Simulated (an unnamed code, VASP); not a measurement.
## One calculation of LiCl, two programs

File INCAR:

```
PREC     = Accurate       # precision mode
ENCUT    = 520            # plane-wave cutoff, eV
EDIFF    = 1E-6           # SCF threshold, eV
ISMEAR   = 0              # smearing method
SIGMA    = 0.02           # smearing width, eV
LREAL    = F              # projectors in reciprocal space
LASPH    = T              # aspherical terms in the spheres
NELM     = 60             # most SCF steps
ALGO     = Normal         # electronic algorithm
ISIF     = 2              # what is computed and relaxed
LWAVE    = F              # write WAVECAR
LCHARG   = F              # write CHGCAR
GGA      = PE             # functional
NBANDS   = 18             # bands
```

File KPOINTS:

```
regular mesh
0
Gamma
  9 9 4
```

Contents of POSCAR:

```
LiCl
1.0
    3.9055717878      0.0143650689      0.0453323895
   -1.9403453794      3.3895198219      0.0453147592
    0.0734252096      0.1271432200      6.2158413110
Li Cl
2 2
Direct
    0.6731115660      0.2653021487      0.8956394748
    0.2653021487      0.6731115660      0.3956394748
    0.6939157776      0.3676705077      0.4793615252
    0.3676705077      0.6939157776      0.9793615252
```

Input for the unnamed code:

```yaml
crystal:
  lattice:
    - [3.9055717878, 0.0143650689, 0.0453323895]
    - [-1.9403453794, 3.3895198219, 0.0453147592]
    - [0.0734252096, 0.12714322, 6.215841311]
  atoms:
    - { symbol: Li, position: [0.673111566, 0.2653021487, 0.8956394748] }
    - { symbol: Li, position: [0.2653021487, 0.673111566, 0.3956394748] }
    - { symbol: Cl, position: [0.6939157776, 0.3676705077, 0.4793615252] }
    - { symbol: Cl, position: [0.3676705077, 0.6939157776, 0.9793615252] }
basis:
  ecutwfc: 420
kpoints:
  mp_grid: { grid: [9, 9, 4] }
hamiltonian:
  xc: pbe
scf:
  occupations: { method: gaussian, width: 0.02 }
output:
  forces: true
  stress: true
  eigenvalues: true
```

Alike in both runs: task single point; functional PBE; k mesh 9 × 9 × 4; occupations gaussian, width 0.02 eV; no spin polarisation.

|  | VASP | unnamed code |
| --- | --- | --- |
| version | VASP 6.6.1 | unnamed code |
| potentials or method | VASP PAW PBE potentials, release 64 (Li_sv, Cl) | scalar-relativistic, plane waves, PAW |
| plane-wave cutoff (eV) | 520 | 420 |
| valence electrons in the cell | 20 | 20 |

|  | VASP | unnamed code | unnamed code less VASP |
| --- | --- | --- | --- |
| gap on the k mesh at the Fermi level (eV) | 5.73 | 5.73 | -0.006 |
| least direct gap on the mesh (eV) | 5.73 | 5.73 | -0.006 |
| rms of the force components (eV/Å) | 1.123 | 1.095 | -0.0283 |

Atom by atom the forces differ by 0.028 eV/Å (rms over components). The unnamed code's warnings: near symmetry operations not taken.

Noted on VASP's run: the cutoff is under 1.25 times that of the potentials, so the pressure is a little rough.

Time and hardware:

- unnamed code: 19 s of wall time on 1 thread (processor not recorded), started by `dft run input.yaml --threads 1 --pin off --max-ram 1331MiB --backend cpu --events-out ev --progress --plain --runs-dir out`.

Each time is that of a single run on a shared host, so it is rough. A run may also have computed things that aren't shown. The unnamed code was a development build.
